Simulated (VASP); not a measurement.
# NbC2 (P6_3/mmc) in VASP: notebook

NbC2 is run at these levels: PBE; tasks: single point, relaxation of cell and atoms.

All numbers are computed with VASP 6.6.1; they aren't measurements. Logs are shortened: lines on timing, memory, paths and dates and some standing lists are left out, and cuts for length are marked.

### Step 1. The cell of the first run

Symmetry: P6_3/mmc, No. 194, hexagonal system. Conventional cell: a = 3.848 Å, b = 3.848 Å, c = 5.697 Å, α = 90.00°, β = 90.00°, γ = 120.00°. Nb (site symmetry -6m2) has 8 C at 2.18 to 2.32 Å within 2.9 Å. Within 1.8 Å of C (site symmetry 3m) lie 1 C at 1.34 Å.

The cell was generated, and may not be a known phase.

### Step 2. Single point, PBE

The input, INCAR:

```
PREC = Accurate ; ENCUT = 520
EDIFF = 1E-6 ; ISMEAR = 0
SIGMA = 0.1 ; LREAL = F
LASPH = T ; NELM = 60
ALGO = Normal ; ISIF = 2
LWAVE = F ; LCHARG = F
GGA = PE ; NBANDS = 30
```

The input, KPOINTS:

```
regular mesh
0
Gamma
  6 6 4
```

The input, POSCAR:

```
NbC2
1.0
    3.8483740822      0.0000000000      0.0000000000
   -1.9241870411      3.3327897184      0.0000000000
    0.0000000000      0.0000000000      5.6973539127
Nb C
2 4
Direct
    0.3333333333      0.6666666667      0.2500000000
    0.6666666667      0.3333333333      0.7500000000
    0.3333333333      0.6666666667      0.6326442862
    0.6666666667      0.3333333333      0.1326442862
    0.3333333333      0.6666666667      0.8673557138
    0.6666666667      0.3333333333      0.3673557138
```

Potentials or basis: VASP PAW PBE potentials, release 64 (Nb_sv, C).

Started as:

```bash
cat potpaw_PBE.64/Nb_sv/POTCAR potpaw_PBE.64/C/POTCAR > POTCAR
mpirun -np 1 vasp_std > vasp.out
```

OUTCAR:

```text
PREC = Accurate
   ENCUT = 520
   EDIFF = 1E-6
   ISMEAR = 0
   LREAL = F
   LASPH = T
   NELM = 60
   ISIF = 2
   GGA = PE

 ion  position               nearest neighbor table
   1  0.333  0.667  0.250-   3 2.18   5 2.18   4 2.32   6 2.32   4 2.32   6 2.32   4 2.32   6 2.32

   2  0.667  0.333  0.750-   4 2.18   6 2.18   3 2.32   5 2.32   3 2.32   5 2.32   5 2.32   3 2.32

   3  0.333  0.667  0.633-   5 1.34   1 2.18   2 2.32   2 2.32   2 2.32
   4  0.667  0.333  0.133-   6 1.34   2 2.18   1 2.32   1 2.32   1 2.32
   5  0.333  0.667  0.867-   3 1.34   1 2.18   2 2.32   2 2.32   2 2.32
   6  0.667  0.333  0.367-   4 1.34   2 2.18   1 2.32   1 2.32   1 2.32

  LATTYP: Found a hexagonal cell.
 ALAT       =     3.8483740822
 C/A-ratio  =     1.4804574064

  Lattice vectors:

 A1 = (   3.8483740822,   0.0000000000,   0.0000000000)
 A2 = (  -1.9241870411,   3.3327897184,   0.0000000000)
 A3 = (   0.0000000000,   0.0000000000,   5.6973539127)

Analysis of symmetry for initial positions (statically):
=====================================================================
 Subroutine PRICEL returns:
 Original cell was already a primitive cell.

 Routine SETGRP: Setting up the symmetry group for a
 hexagonal supercell.

 Subroutine GETGRP returns: Found 24 space group operations
 (whereof 12 operations were pure point group operations)
 out of a pool of 24 trial point group operations.

The static configuration has the point symmetry D_3d.
 The point group associated with its full space group is D_6h.

Analysis of symmetry for dynamics (positions and initial velocities):
=====================================================================
 Subroutine PRICEL returns:
 Original cell was already a primitive cell.

 Routine SETGRP: Setting up the symmetry group for a
 hexagonal supercell.

 Subroutine GETGRP returns: Found 24 space group operations
 (whereof 12 operations were pure point group operations)
 out of a pool of 24 trial point group operations.

The dynamic configuration has the point symmetry D_3d.
 The point group associated with its full space group is D_6h.

 Subroutine INISYM returns: Found 24 space group operations
 (whereof 12 operations are pure point group operations),
 and found     1 'primitive' translations

----------------------------------------------------------------------------------------

                                     Primitive cell

  volume of cell :      73.0732

  direct lattice vectors                    reciprocal lattice vectors
     3.848374082  0.000000000  0.000000000     0.259849999  0.150024467  0.000000000
    -1.924187041  3.332789718  0.000000000     0.000000000  0.300048933  0.000000000
     0.000000000  0.000000000  5.697353913     0.000000000  0.000000000  0.175520077

  length of vectors
     3.848374082  3.848374082  5.697353913     0.300048933  0.300048933  0.175520077

  position of ions in fractional coordinates (direct lattice)
     0.333333333  0.666666667  0.250000000
     0.666666667  0.333333333  0.750000000
     0.333333333  0.666666667  0.632644286
     0.666666667  0.333333333  0.132644286
     0.333333333  0.666666667  0.867355714
     0.666666667  0.333333333  0.367355714

  ion indices of the primitive-cell ions
   primitive index   ion index
                 1           1
                 2           2
                 3           3
                 4           4
                 5           5
                 6           6

----------------------------------------------------------------------------------------

 KPOINTS: regular mesh

Automatic generation of k-mesh.
 Grid dimensions read from file:
 generate k-points for:    6    6    4

 Generating k-lattice:

  Cartesian coordinates                     Fractional coordinates (reciprocal lattice)
     0.043308333  0.025004078  0.000000000     0.166666667  0.000000000  0.000000000
     0.000000000  0.050008156  0.000000000     0.000000000  0.166666667  0.000000000
     0.000000000  0.000000000  0.043880019     0.000000000  0.000000000  0.250000000

  Length of vectors
     0.050008156  0.050008156  0.043880019

  Shift w.r.t. Gamma in fractional coordinates (k-lattice)
     0.000000000  0.000000000  0.000000000

 Subroutine IBZKPT returns following result:
 ===========================================

 Found     21 irreducible k-points:

 Following reciprocal coordinates:
            Coordinates               Weight
  0.000000  0.000000  0.000000      1.000000
  0.166667 -0.000000  0.000000      6.000000
  0.333333 -0.000000  0.000000      6.000000
  0.500000 -0.000000  0.000000      3.000000
  0.166667  0.166667  0.000000      6.000000
  0.333333  0.166667  0.000000     12.000000
[... 13 lines left out ...]
  0.333333  0.166667  0.500000     12.000000
  0.333333  0.333333  0.500000      2.000000
   k-points           NKPTS =     21   k-points in BZ     NKDIM =     21   number of bands    NBANDS=     30
   number of dos      NEDOS =    301   number of ions     NIONS =      6
   total plane-waves  NPLWV =  37800
   dimension x,y,z NGX =    30 NGY =   30 NGZ =   42
   dimension x,y,z NGXF=    60 NGYF=   60 NGZF=   84
   ions per type =               2   4
   NGX,Y,Z   is equivalent  to a cutoff of  12.96, 12.96, 12.26 a.u.
   NGXF,Y,Z  is equivalent  to a cutoff of  25.92, 25.92, 24.51 a.u.
 SYSTEM =  unknown system
   PREC   = accura    normal or accurate (medium, high low for compatibility)
   ISTART =      0    job   : 0-new  1-cont  2-samecut
   ICHARG =      2    charge: 1-file 2-atom 10-const
   ISPIN  =      1    spin polarized calculation?
   LNONCOLLINEAR =      F non collinear calculations
   LSORBIT =      F    spin-orbit coupling
   LASPH  =      T    aspherical Exc in radial PAW
   ENCUT  =  520.0 eV  38.22 Ry    6.18 a.u.   7.16  7.16 10.59*2*pi/ulx,y,z
   NELM   =     60;   NELMIN=  2; NELMDL= -5     # of ELM steps
   EDIFF  = 0.1E-05   stopping-criterion for ELM
   LREAL  =      F    real-space projection
   EDIFFG = 0.1E-04   stopping-criterion for IOM
   NSW    =      0    number of steps for IOM
   IBRION =     -1    ionic relax: 0-MD 1-quasi-New 2-CG
   NFREE  =      0    steps in history (QN), initial steepest desc. (CG)
   ISIF   =      2    stress and relaxation
   ISYM   =      2    0-nonsym 1-usesym 2-fastsym
   POTIM  = 0.5000    time-step for ionic-motion
   TEBEG  =    0.0;   TEEND  =   0.0 temperature during run
   PSTRESS=    0.0 pullay stress
   NELECT =      42.0000    total number of electrons
   NUPDOWN=      -1.0000    fix difference up-down
   EMIN   =  10.00;   EMAX   =-10.00  energy-range for DOS
   EFERMI =   0.00;   METHOD = LEGACY
   ISMEAR =     0;   SIGMA  =   0.10  broadening in eV -4-tet -1-fermi 0-gaus
   EFERMI_NEDOS =   21; number of points for ismear=-14 and -15
   IALGO  =     38    algorithm
   IMIX   =      4    mixing-type and parameters
     AMIX     =   0.40;   BMIX     =  1.00
     AMIX_MAG =   1.60;   BMIX_MAG =  1.00
  volume/ion in A,a.u.               =      12.18        82.19
  Fermi-wavevector in a.u.,A,eV,Ry     =   1.361147  2.572195 25.207813  1.852722
  Thomas-Fermi vector in A             =   2.487748
   LORBIT       =      0    0 simple, 1 ext, 2 COOP (PROOUT), +10 PAW based schemes
   GGA     = PE    functional components
   LHFCALC =     F    Hartree Fock is set to
   AEXX    =    0.0000 exact exchange contribution
   IVDW    =     0    specifies the selected vdW correction
   LEPSILON=     F    determine dielectric tensor
   LRPA    =     F    only Hartree local field effects (RPA)
 non-spin polarized calculation
 Gauss-broadening in eV      SIGMA  =   0.10
  energy-cutoff  :      520.00
  volume of cell :       73.07
 maximum number of plane-waves:      2002
 NGX is ok and might be reduce to    30

 number of electron      42.0000002 magnetization

 Free energy of the ion-electron system (eV)
  ---------------------------------------------------
  ext. energy  EPLUGINS =         0.00000000
  ---------------------------------------------------
  free energy    TOTEN  =       -53.82432998 eV

  energy without entropy =      -53.80261423  energy(sigma->0) =      -53.81347211

 E-fermi :   8.6719     XC(G=0): -11.4120

 val. band max:        8.6626048042   @ k =   0.3333   0.3333   0.2500
 cond. band min:       8.6807999681   @ k =   0.3333   0.1667   0.2500
 fundamental gap:      0.0181951639
 Fermi energy:         8.6719482780

 k-point     1 :       0.0000    0.0000    0.0000
  band No.  band energies     occupation
      1     -47.2768      2.00000
      2     -47.2564      2.00000
      3     -23.4374      2.00000
      4     -23.3944      2.00000
      5     -23.3944      2.00000
      6     -23.3460      2.00000
[... 22 lines left out ...]
     29      13.2372      0.00000
     30      13.2372      0.00000

 k-point     2 :       0.1667   -0.0000    0.0000
  band No.  band energies     occupation
      1     -47.2741      2.00000
      2     -47.2561      2.00000
      3     -23.4249      2.00000
      4     -23.4200      2.00000
      5     -23.4041      2.00000
      6     -23.3801      2.00000
[... 22 lines left out ...]
     29      12.5248      0.00000
     30      12.6451      0.00000

 k-point     3 :       0.3333   -0.0000    0.0000
  band No.  band energies     occupation
      1     -47.2680      2.00000
      2     -47.2562      2.00000
      3     -23.4857      2.00000
      4     -23.4470      2.00000
      5     -23.4226      2.00000
      6     -23.3770      2.00000
[... 22 lines left out ...]
     29      12.9995      0.00000
     30      13.8138      0.00000

 k-point     4 :       0.5000   -0.0000    0.0000
  band No.  band energies     occupation
      1     -47.2640      2.00000
      2     -47.2572      2.00000
      3     -23.5161      2.00000
      4     -23.4797      2.00000
      5     -23.4316      2.00000
      6     -23.3641      2.00000
[... 517 lines left out ...]
     29      12.6773      0.00000
     30      12.6785      0.00000

 k-point    20 :       0.3333    0.1667    0.5000
  band No.  band energies     occupation
      1     -47.2606      2.00000
      2     -47.2606      2.00000
      3     -23.5133      2.00000
      4     -23.5133      2.00000
      5     -23.4127      2.00000
      6     -23.4127      2.00000
[... 22 lines left out ...]
     29      13.0834      0.00000
     30      13.0834      0.00000

 k-point    21 :       0.3333    0.3333    0.5000
  band No.  band energies     occupation
      1     -47.2599      2.00000
      2     -47.2599      2.00000
      3     -23.5139      2.00000
      4     -23.5139      2.00000
      5     -23.4343      2.00000
      6     -23.4343      2.00000
[... 22 lines left out ...]
     29      13.0260      0.00000
     30      13.0260      0.00000

------------------------ aborting loop because EDIFF is reached ----------------------------------------

  FORCE on cell =-STRESS in cart. coord.  units (eV):
  Direction    XX          YY          ZZ          XY          YZ          ZX
  --------------------------------------------------------------------------------------
  -------------------------------------------------------------------------------------
  Total       -0.0744548     -0.0744548     -0.0143612      0.0000000      0.0000000     -0.0000000
  in kB       -1.6324693     -1.6324693     -0.3148775      0.0000000      0.0000000     -0.0000000
  external PRESSURE =      -1.1932720 kB  Pullay stress =       0.0000000 kB

 VOLUME and BASIS-vectors are now :
 -----------------------------------------------------------------------------
  energy-cutoff  :      520.00
  volume of cell :       73.07
      direct lattice vectors                 reciprocal lattice vectors
     3.848374082  0.000000000  0.000000000     0.259849999  0.150024467  0.000000000
    -1.924187041  3.332789718  0.000000000     0.000000000  0.300048933  0.000000000
     0.000000000  0.000000000  5.697353913     0.000000000  0.000000000  0.175520077

 POSITION                                       TOTAL-FORCE (eV/Angst)
 -----------------------------------------------------------------------------------
     -0.00000      2.22186      1.42434         0.000000      0.000000     -0.000000
      1.92419      1.11093      4.27302        -0.000000      0.000000     -0.000000
     -0.00000      2.22186      3.60440         0.000000      0.000000     -0.110170
      1.92419      1.11093      0.75572        -0.000000     -0.000000     -0.110170
     -0.00000      2.22186      4.94163         0.000000      0.000000      0.110170
      1.92419      1.11093      2.09296        -0.000000      0.000000      0.110170
 -----------------------------------------------------------------------------------
    total drift:                                0.000000     -0.000000      0.000000

  FREE ENERGIE OF THE ION-ELECTRON SYSTEM (eV)
  ---------------------------------------------------
  free  energy   TOTEN  =       -53.8243299828 eV

  energy  without entropy=      -53.8026142284  energy(sigma->0) =      -53.81347211
```

It took 21 s on 1 thread of Intel Xeon 6975P-C (Granite Rapids), shared host; peak memory 0.2 GiB.

Results:

* Free energy: -53.8243 eV
* Pressure: -0.1 GPa
* Largest force: 0.110 eV/Å
* Band gap on the k mesh: zero (bands 21 and 22 overlap by 1.82 eV)

Forces on the atoms (eV/Å):
```
Nb   0.000  0.000  0.000
Nb   0.000  0.000  0.000
C    0.000  0.000 -0.110
C    0.000  0.000 -0.110
C    0.000  0.000  0.110
C    0.000  0.000  0.110
```

Stress tensor (GPa, compression positive):
```
-0.16  0.00  0.00
 0.00 -0.16  0.00
 0.00  0.00 -0.03
```

(Continued in part 2 of 2.)

The gap in the log of VASP goes by the Fermi energy; the results here count the filled bands.